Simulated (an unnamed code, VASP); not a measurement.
# CuI: VASP beside the unnamed code

```
CELL_PARAMETERS angstrom
7.52336 0.01747 0.00380
0.01802 7.52148 -0.00198
0.00377 -0.00193 7.51992
ATOMIC_POSITIONS crystal
Cu 0.74986 0.50175 0.99897
Cu 0.50042 0.00123 0.75025
Cu 0.99955 0.75001 0.50096
Cu 0.00056 0.25007 0.49817
Cu 0.24994 0.49796 0.00017
Cu 0.49943 0.99858 0.25053
I 0.49796 0.75012 0.99930
I 0.75001 0.00128 0.49983
I 0.00065 0.49929 0.75001
I 0.24992 0.99888 0.50069
I 0.99949 0.50089 0.24987
I 0.50220 0.24994 0.00123
```

Change from the starting cell: cell x1, atoms moved at random (sigma 0.05 Å) and cell strained at random (1.5 %), then relaxed without symmetry.

Alike in both runs: functional PBE; k mesh 2 × 2 × 2; occupations gaussian, width 0.1 eV; no spin polarisation.

The unnamed code relaxed the structure, and its values are those at the end. VASP's run is a single point on that final structure, the one shown.

|  | VASP | unnamed code |
| --- | --- | --- |
| version | VASP 6.6.1 | unnamed code |
| potentials or method | VASP PAW PBE potentials, release 64 (Cu, I), cutoff 520 eV | scalar-relativistic, plane waves, PAW |
| valence electrons in the cell | 108 | 216 |

VASP gave:

| Quantity | Value |
| --- | --- |
| gap on the k mesh at the Fermi level (eV) | 1.20 |
| least direct gap on the mesh (eV) | 1.20 |
| pressure (GPa) | 0.0 |
| rms of the force components (eV/Å) | 0.004 |

**Question.** Which values does the unnamed code return?

**Answer.** gap on the k mesh at the Fermi level (eV): 1.18; least direct gap on the mesh (eV): 1.18; pressure (GPa): 0.0; rms of the force components (eV/Å): 0.004.

VASP's potentials hold 108 valence electrons a cell and the unnamed code's 216, so a difference there can come from the potentials and not from the codes.

Spin-orbit coupling is off throughout.

How long it took:

|  | VASP | unnamed code |
| --- | --- | --- |
| wall time | not given | 44 s |
| run on | 1 core | 4 threads |
| processor | AMD EPYC 7R13 (Zen 3) | Arm Neoverse V2 |
| launch command | `mpirun -np 1 vasp_std > vasp.out` | `dft run input.yaml --threads 4 --pin off --max-ram 8192MiB --backend cpu --events-out ev --progress --plain --runs-dir out` |

Each time is that of a single run on a shared host, so it is rough. The unnamed code's time covers its whole relaxation, of 4 steps. The unnamed code was a development build.
